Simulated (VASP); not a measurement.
Here is a VASP 6.6.1 calculation.

The input INCAR:

```
PREC = Accurate
ENCUT = 520
EDIFF = 1E-6
ISMEAR = 0
SIGMA = 0.1
LREAL = F
LASPH = T
NELM = 80
ALGO = Normal
ISIF = 2
LWAVE = F
LCHARG = T
GGA = PS
LELF = T
LVHAR = T
NBANDS = 38
```

The input KPOINTS:

```
regular mesh
0
Gamma
  6 6 6
```

POSCAR

```
InP3
1.0
    3.7112249298      2.2049459862      3.3208411059
   -3.7151252687      2.2166837852      3.3175896774
    0.0082150627     -4.3148420407      3.2495249514
In P
2 6
Direct
    0.2917556825      0.2942529914      0.2842285929
    0.7255756535      0.7059025913      0.7395448440
    0.8066857605      0.2398615404      0.7868970146
    0.8136089673      0.7802017762      0.2184583200
    0.2600037151      0.7757630958      0.8034284740
    0.2314312501      0.7739550319      0.1707500788
    0.7350736823      0.1721310496      0.1975713526
    0.1960517913      0.2018682903      0.7690993099
```

Potentials or basis: VASP PAW PBE potentials, release 64 (In_d, P).

Run with:

```console
$ cat potpaw_PBE.64/In_d/POTCAR potpaw_PBE.64/P/POTCAR > POTCAR
$ mpirun -np 1 vasp_std > vasp.out
```

(1) What does it give for the pressure?

(2) Predict the band gap on the k mesh.

(3) Estimate the largest force.

Results:

(1) 2.4 GPa.

(2) zero (band 28 reaches 6.92 eV, above the bottom of band 29 at 6.41 eV).

(3) 3.932 eV/Å.

Caveat: the cell differs from its parent crystal (atoms moved at random and the cell strained at random); the PAW data sets were made with another functional, which shifts forces and pressure a little; spin-orbit coupling is left out, which moves the levels of the heavy elements.

Cost: the PBEsol single point behind this (8 atoms in its input) took 12 min on one MPI rank of Intel Xeon Platinum 8488C (Sapphire Rapids). The host was shared with other jobs, which can slow a run.
